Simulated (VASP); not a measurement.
# I (Im-3m) in VASP: notebook

Runs on I. Level: PBE. Tasks: single point.

Everything below comes from runs of VASP 6.6.1. Logs are shortened: lines on timing, memory, paths and dates and some standing lists are left out, and cuts for length are marked.

## 1. The cell of the first run

Symmetry: Im-3m, No. 229, cubic system. Conventional cell: a = 4.159 Å, b = 4.159 Å, c = 4.159 Å, α = 90.00°, β = 90.00°, γ = 90.00°. Within 4.7 Å of I (site symmetry m-3m) lie 14 I at 3.60 to 4.16 Å.

## 2. Single point, PBE

The input, INCAR:

```
  PREC = Accurate
  ENCUT = 520
  EDIFF = 1E-7
  ISMEAR = -1
  SIGMA = 0.06122561905347299
  LREAL = False
  LASPH = True
  NELM = 100
  ALGO = Normal
  ISIF = 2
  LWAVE = False
  LCHARG = False
  GGA = PE
  NBANDS = 10
```

The input, KPOINTS:

```
regular mesh
0
Gamma
  37 37 37
```

The input, POSCAR:

```
I
1.0
   -2.0797289927      2.0797289927      2.0797289927
    2.0797289927     -2.0797289927      2.0797289927
    2.0797289927      2.0797289927     -2.0797289927
I
1
Direct
    0.0000000000      0.0000000000      0.0000000000
```

Potentials or basis: VASP PAW PBE potentials, release 64 (I).

Started as:

```console
$ cat potpaw_PBE.64/I/POTCAR > POTCAR
$ mpirun -np 1 vasp_std > vasp.out
```

OUTCAR:

```text
PREC = Accurate
   ENCUT = 520
   EDIFF = 1E-7
   ISMEAR = -1
   LREAL = False
   LASPH = True
   NELM = 100
   ISIF = 2
   GGA = PE

 ion  position               nearest neighbor table
   1  0.000  0.000  0.000-

  LATTYP: Found a body centered cubic cell.
 ALAT       =     4.1594579854

  Lattice vectors:

 A1 = (  -2.0797289927,   2.0797289927,   2.0797289927)
 A2 = (   2.0797289927,  -2.0797289927,   2.0797289927)
 A3 = (   2.0797289927,   2.0797289927,  -2.0797289927)

Analysis of symmetry for initial positions (statically):
=====================================================================
 Subroutine PRICEL returns:
 Original cell was already a primitive cell.

 Routine SETGRP: Setting up the symmetry group for a
 body centered cubic supercell.

 Subroutine GETGRP returns: Found 48 space group operations
 (whereof 48 operations were pure point group operations)
 out of a pool of 48 trial point group operations.

The static configuration has the point symmetry O_h .

Analysis of symmetry for dynamics (positions and initial velocities):
=====================================================================
 Subroutine PRICEL returns:
 Original cell was already a primitive cell.

 Routine SETGRP: Setting up the symmetry group for a
 body centered cubic supercell.

 Subroutine GETGRP returns: Found 48 space group operations
 (whereof 48 operations were pure point group operations)
 out of a pool of 48 trial point group operations.

The dynamic configuration has the point symmetry O_h .

 Subroutine INISYM returns: Found 48 space group operations
 (whereof 48 operations are pure point group operations),
 and found     1 'primitive' translations

----------------------------------------------------------------------------------------

                                     Primitive cell

  volume of cell :      35.9816

  direct lattice vectors                    reciprocal lattice vectors
    -2.079728993  2.079728993  2.079728993     0.000000000  0.240415940  0.240415940
     2.079728993 -2.079728993  2.079728993     0.240415940  0.000000000  0.240415940
     2.079728993  2.079728993 -2.079728993     0.240415940  0.240415940  0.000000000

  length of vectors
     3.602196281  3.602196281  3.602196281     0.339999482  0.339999482  0.339999482

  position of ions in fractional coordinates (direct lattice)
     0.000000000  0.000000000  0.000000000

  ion indices of the primitive-cell ions
   primitive index   ion index
                 1           1

----------------------------------------------------------------------------------------

 KPOINTS: regular mesh

Automatic generation of k-mesh.
 Grid dimensions read from file:
 generate k-points for:   37   37   37

 Generating k-lattice:

  Cartesian coordinates                     Fractional coordinates (reciprocal lattice)
     0.000000000  0.006497728  0.006497728     0.027027027  0.000000000  0.000000000
     0.006497728  0.000000000  0.006497728     0.000000000  0.027027027  0.000000000
     0.006497728  0.006497728  0.000000000     0.000000000  0.000000000  0.027027027

  Length of vectors
     0.009189175  0.009189175  0.009189175

  Shift w.r.t. Gamma in fractional coordinates (k-lattice)
     0.000000000  0.000000000  0.000000000

 Subroutine IBZKPT returns following result:
 ===========================================

 Found   1330 irreducible k-points:

 Following reciprocal coordinates:
            Coordinates               Weight
  0.000000  0.000000  0.000000      1.000000
  0.027027  0.000000  0.000000     12.000000
  0.054054  0.000000  0.000000     12.000000
  0.081081  0.000000  0.000000     12.000000
  0.108108  0.000000  0.000000     12.000000
  0.135135  0.000000  0.000000     12.000000
[... 16 lines left out ...]
  0.108108  0.027027  0.000000     48.000000
  0.135135  0.027027  0.000000     48.000000
 [... further k-points ...]
   k-points           NKPTS =   1330   k-points in BZ     NKDIM =   1330   number of bands    NBANDS=     10
   number of dos      NEDOS =    301   number of ions     NIONS =      1
   total plane-waves  NPLWV =  21952
   dimension x,y,z NGX =    28 NGY =   28 NGZ =   28
   dimension x,y,z NGXF=    56 NGYF=   56 NGZF=   56
   ions per type =               1
   NGX,Y,Z   is equivalent  to a cutoff of  12.92, 12.92, 12.92 a.u.
   NGXF,Y,Z  is equivalent  to a cutoff of  25.84, 25.84, 25.84 a.u.
 SYSTEM =  unknown system
   PREC   = accura    normal or accurate (medium, high low for compatibility)
   ISTART =      0    job   : 0-new  1-cont  2-samecut
   ICHARG =      2    charge: 1-file 2-atom 10-const
   ISPIN  =      1    spin polarized calculation?
   LNONCOLLINEAR =      F non collinear calculations
   LSORBIT =      F    spin-orbit coupling
   LASPH  =      T    aspherical Exc in radial PAW
   ENCUT  =  520.0 eV  38.22 Ry    6.18 a.u.   6.70  6.70  6.70*2*pi/ulx,y,z
   NELM   =    100;   NELMIN=  2; NELMDL= -5     # of ELM steps
   EDIFF  = 0.1E-06   stopping-criterion for ELM
   LREAL  =      F    real-space projection
   EDIFFG = 0.1E-05   stopping-criterion for IOM
   NSW    =      0    number of steps for IOM
   IBRION =     -1    ionic relax: 0-MD 1-quasi-New 2-CG
   NFREE  =      0    steps in history (QN), initial steepest desc. (CG)
   ISIF   =      2    stress and relaxation
   ISYM   =      2    0-nonsym 1-usesym 2-fastsym
   POTIM  = 0.5000    time-step for ionic-motion
   TEBEG  =    0.0;   TEEND  =   0.0 temperature during run
   PSTRESS=    0.0 pullay stress
   NELECT =       7.0000    total number of electrons
   NUPDOWN=      -1.0000    fix difference up-down
   EMIN   =  10.00;   EMAX   =-10.00  energy-range for DOS
   EFERMI =   0.00;   METHOD = LEGACY
   ISMEAR =    -1;   SIGMA  =   0.06  broadening in eV -4-tet -1-fermi 0-gaus
   EFERMI_NEDOS =   21; number of points for ismear=-14 and -15
   IALGO  =     38    algorithm
   IMIX   =      4    mixing-type and parameters
     AMIX     =   0.40;   BMIX     =  1.00
     AMIX_MAG =   1.60;   BMIX_MAG =  1.00
  volume/ion in A,a.u.               =      35.98       242.82
  Fermi-wavevector in a.u.,A,eV,Ry     =   0.948595  1.792584 12.242960  0.899832
  Thomas-Fermi vector in A             =   2.076798
   LORBIT       =      0    0 simple, 1 ext, 2 COOP (PROOUT), +10 PAW based schemes
   GGA     = PE    functional components
   LHFCALC =     F    Hartree Fock is set to
   AEXX    =    0.0000 exact exchange contribution
   IVDW    =     0    specifies the selected vdW correction
   LEPSILON=     F    determine dielectric tensor
   LRPA    =     F    only Hartree local field effects (RPA)
 non-spin polarized calculation
  energy-cutoff  :      520.00
  volume of cell :       35.98
 maximum number of plane-waves:       983
   NGX = 13   NGY = 13   NGZ = 13

 number of electron       7.0000001 magnetization

 Free energy of the ion-electron system (eV)
  ---------------------------------------------------
  ext. energy  EPLUGINS =         0.00000000
  ---------------------------------------------------
  free energy    TOTEN  =        -1.06580454 eV

  energy without entropy =       -1.04166764  energy(sigma->0) =       -1.05373609

 E-fermi :   4.2810     XC(G=0):  -8.9832

 val. band max:        4.2805342476   @ k =  -0.4324  -0.4865   0.0811
 cond. band min:       4.2811048417   @ k =   0.2973   0.2162   0.0000
 fundamental gap:      0.0005705941
 Fermi energy:         4.2810296636

 k-point     1 :       0.0000    0.0000    0.0000
  band No.  band energies     occupation
      1      -9.0986      2.00000
      2       5.0831      0.00000
      3       5.0831      0.00000
      4       5.0831      0.00000
      5      11.1754      0.00000
      6      14.0368      0.00000
      7      14.0368      0.00000
      8      14.0368      0.00000
      9      16.2880      0.00000
     10      16.2880      0.00000

 k-point     2 :       0.0270    0.0000    0.0000
  band No.  band energies     occupation
      1      -9.0908      2.00000
      2       5.0240      0.00001
      3       5.0675      0.00001
      4       5.0809      0.00000
      5      11.2293      0.00000
      6      13.9912      0.00000
      7      14.0166      0.00000
      8      14.0741      0.00000
      9      16.0753      0.00000
     10      16.2173      0.00000

 k-point     3 :       0.0541    0.0000    0.0000
  band No.  band energies     occupation
      1      -9.0673      2.00000
      2       4.8545      0.00017
      3       5.0219      0.00001
      4       5.0745      0.00000
      5      11.3792      0.00000
      6      13.8652      0.00000
      7      13.9518      0.00000
      8      14.1850      0.00000
      9      15.7613      0.00000
     10      16.0682      0.00000

 k-point     4 :       0.0811    0.0000    0.0000
  band No.  band energies     occupation
      1      -9.0284      2.00000
      2       4.5935      0.01208
      3       4.9489      0.00004
      4       5.0640      0.00001
      5      11.5909      0.00000
      6      13.6833      0.00000
      7      13.8427      0.00000
      8      14.3665      0.00000
      9      15.5414      0.00000
     10      15.9107      0.00000
[... 222 lines left out ...]
 k-point    22 :       0.0811    0.0270    0.0000
  band No.  band energies     occupation
      1      -8.9976      2.00000
      2       4.4015      0.24536
      3       4.9081      0.00007
      4       5.0391      0.00001
      5      11.7342      0.00000
      6      13.5727      0.00000
      7      13.7288      0.00000
      8      14.5336      0.00000
      9      15.3734      0.00000
     10      15.9525      0.00000

 k-point    23 :       0.1081    0.0270    0.0000
  band No.  band energies     occupation
      1      -8.9369      2.00000
      2       4.0525      1.95324
      3       4.8003      0.00041
      4       5.0222      0.00001
      5      11.9215      0.00000
      6      13.3525      0.00000
      7      13.6332      0.00000
      8      14.8170      0.00000
      9      15.3150      0.00000
     10      15.8728      0.00000

 k-point    24 :       0.1351    0.0270    0.0000
  band No.  band energies     occupation
      1      -8.8624      2.00000
      2       3.6662      1.99991
      3       4.6765      0.00313
      4       5.0021      0.00002
      5      11.9860      0.00000
      6      13.1262      0.00000
      7      13.6596      0.00000
      8      15.1419      0.00000
      9      15.3557      0.00000
     10      15.8416      0.00000

 [... further k-points ...]

------------------------ aborting loop because EDIFF is reached ----------------------------------------

  FORCE on cell =-STRESS in cart. coord.  units (eV):
  Direction    XX          YY          ZZ          XY          YZ          ZX
  --------------------------------------------------------------------------------------
  -------------------------------------------------------------------------------------
  Total       -0.0053707     -0.0053707     -0.0053707      0.0000000      0.0000000      0.0000000
  in kB       -0.2391450     -0.2391450     -0.2391450      0.0000000      0.0000000      0.0000000
  external PRESSURE =      -0.2391450 kB  Pullay stress =       0.0000000 kB

 VOLUME and BASIS-vectors are now :
 -----------------------------------------------------------------------------
  energy-cutoff  :      520.00
  volume of cell :       35.98
      direct lattice vectors                 reciprocal lattice vectors
    -2.079728993  2.079728993  2.079728993     0.000000000  0.240415940  0.240415940
     2.079728993 -2.079728993  2.079728993     0.240415940  0.000000000  0.240415940
     2.079728993  2.079728993 -2.079728993     0.240415940  0.240415940  0.000000000

 POSITION                                       TOTAL-FORCE (eV/Angst)
 -----------------------------------------------------------------------------------
      0.00000      0.00000      0.00000         0.000000     -0.000000      0.000000
 -----------------------------------------------------------------------------------
    total drift:                                0.000000      0.000000     -0.000000

  FREE ENERGIE OF THE ION-ELECTRON SYSTEM (eV)
  ---------------------------------------------------
  free  energy   TOTEN  =        -1.0658045390 eV

  energy  without entropy=       -1.0416676359  energy(sigma->0) =       -1.05373609
```

Wall time 3 min (1 thread of AMD EPYC 9R45 (Zen 5), shared host); peak memory 0.49 GiB.

Results:

```yaml
Free_energy: -1.0658 eV
Pressure: 0.0 GPa
Band_gap_on_the_k_mesh: zero (an odd number of electrons rules out a gap without spin polarisation)
```

Caveat: spin-orbit coupling is left out, which moves the levels of the heavy elements; an odd number of electrons without spin polarisation forces a metal; a magnetic or distorted state may lie lower.

## 3. Single point, PBE

This run uses another cell than the first one, of 36.70 Å³/atom.

The input, INCAR:

```
SYSTEM = I
PREC = Accurate ; ENCUT = 520
EDIFF = 1E-6 ; ISMEAR = -1
SIGMA = 0.06122561905347299 ; LREAL = .FALSE.
LASPH = .TRUE. ; NELM = 80
ALGO = Normal ; ISIF = 2
LWAVE = .FALSE. ; LCHARG = .FALSE.
GGA = PE ; NBANDS = 10
```

The input, KPOINTS:

```
Automatic mesh
0
G
  37 37 37
  0 0 0
```

The input, POSCAR:

```
I
1.0
   -2.0935024338      2.0935024338      2.0935024338
    2.0935024338     -2.0935024338      2.0935024338
    2.0935024338      2.0935024338     -2.0935024338
I
1
Direct
    0.0000000000      0.0000000000      0.0000000000
```

Potentials or basis: VASP PAW PBE potentials, release 64 (I).

Started as:

```console
$ cat potpaw_PBE.64/I/POTCAR > POTCAR
$ mpirun -np 1 vasp_std > vasp.out
```

Wall time 2.5 min (1 thread of AMD EPYC 9R45 (Zen 5), shared host); peak memory 0.5 GiB.

It converged, with:

```yaml
Free_energy: -1.0647 eV
Pressure: -0.5 GPa
Band_gap_on_the_k_mesh: zero (an odd number of electrons rules out a gap without spin polarisation)
```

Levels at points of the mesh, in eV from the Fermi level:
```tsv
k point	band 1	band 2	band 3	band 4	band 5	band 6	band 7	band 8
(0.00, 0.00, 0.00)	-13.26	0.77	0.77	0.77	6.79	9.76	9.76	9.76
```

Caveat: spin-orbit coupling is left out, which moves the levels of the heavy elements; an odd number of electrons without spin polarisation forces a metal; a magnetic or distorted state may lie lower.

## 4. Single point, PBE

This run uses another cell than the first one, of 37.42 Å³/atom.

The input, INCAR:

```
SYSTEM = I
PREC = Accurate
ENCUT = 520
EDIFF = 1E-7
ISMEAR = -1
SIGMA = 0.06122561905347299
LREAL = .False.
LASPH = .True.
NELM = 60
ALGO = Normal
ISIF = 2
LWAVE = .False.
LCHARG = .True.
GGA = PE
LELF = .True.
LVHAR = .True.
NBANDS = 10
```

The input, KPOINTS:

```
regular mesh
0
Gamma
  37 37 37
  0 0 0
```

The input, POSCAR:

```
I
1.0
   -2.1070969863      2.1070969863      2.1070969863
    2.1070969863     -2.1070969863      2.1070969863
    2.1070969863      2.1070969863     -2.1070969863
I
1
Direct
    0.0000000000      0.0000000000      0.0000000000
```

Started as:

```console
$ cat potpaw_PBE.64/I/POTCAR > POTCAR
$ mpirun -np 1 vasp_std > vasp.out
```

Wall time 3.9 min (1 thread of Oxide Virtual Turin-like, shared host); peak memory 0.51 GiB.

The run converged. Its results:

| Item | Value |
| --- | --- |
| Free energy | -1.0619 eV |
| Pressure | -0.8 GPa |
| Band gap on the k mesh | zero (an odd number of electrons rules out a gap without spin polarisation) |

Levels at points of the mesh, in eV from the Fermi level:
```
           k point  band 2  band 3  band 4  band 5  band 6  band 7
(0.00, 0.00, 0.00)    0.74    0.74    0.74    6.70    9.76    9.76
```

Caveat: spin-orbit coupling is left out, which moves the levels of the heavy elements; an odd number of electrons without spin polarisation forces a metal; a magnetic or distorted state may lie lower.

[end of part 1 of 2]
